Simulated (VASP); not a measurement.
Set up this calculation in VASP 6.6.1, as the native input.

- Task: single point
- Functional: LDA
- Potentials or basis: VASP PAW LDA potentials, release 64 (Zr_sv, Se)
- Cutoff: 500 eV
- k mesh: 5 × 5 × 9
- Occupations: fermi-dirac, width 0.02 eV
- Spin: no spin polarisation
- Dipole correction: no
- Further INCAR settings: ALGO = Normal; EDIFF = 1e-06; NBANDS = 39

The structure of Zr3Se4 lies in POSCAR:

```
Zr3Se4
1.0
    3.9434970000     -5.3553400000      0.0000000000
    3.9434970000      5.3553400000      0.0000000000
    0.0000000000      0.0000000000      3.7650600000
Zr Se
3 4
Direct
    0.5000000000      0.0000000000      0.0265600017
    0.0000000000      0.0000000000      0.5000000000
    0.0000000000      0.5000000000      0.0000000000
    0.2575210000      0.2575210000      0.0000000000
    0.2641490000      0.7358510000      0.5000000000
    0.7424790000      0.7424790000      0.0000000000
    0.7358510000      0.2641490000      0.5000000000
```

The input as run:

INCAR

```
SYSTEM = Zr3Se4
PREC = Accurate
ENCUT = 500
EDIFF = 1E-6
ISMEAR = -1
SIGMA = 0.02
LREAL = .False.
LASPH = .True.
NELM = 120
ALGO = Normal
ISIF = 2
LWAVE = .False.
LCHARG = .False.
GGA = CA
NBANDS = 39
GGA_COMPAT = .False.
```

KPOINTS

```
Automatic mesh
0
Gamma
  5 5 9
  0 0 0
```

Potentials or basis: VASP PAW LDA potentials, release 64 (Zr_sv, Se).

The run is started by

```sh
$ cat potpaw_LDA.64/Zr_sv/POTCAR potpaw_LDA.64/Se/POTCAR > POTCAR
$ mpirun -np 1 vasp_std > vasp.out
```

Results of the run:

- Pressure: -6.7 GPa
- Largest force: 0.438 eV/Å
- Band gap on the k mesh: zero (bands 30 and 31 overlap by 0.98 eV)

Caveat: the cell stands under tension.

It took 9 min on 1 thread of Oxide Virtual Turin-like Processor (shared host), peak memory 0.37 GiB.
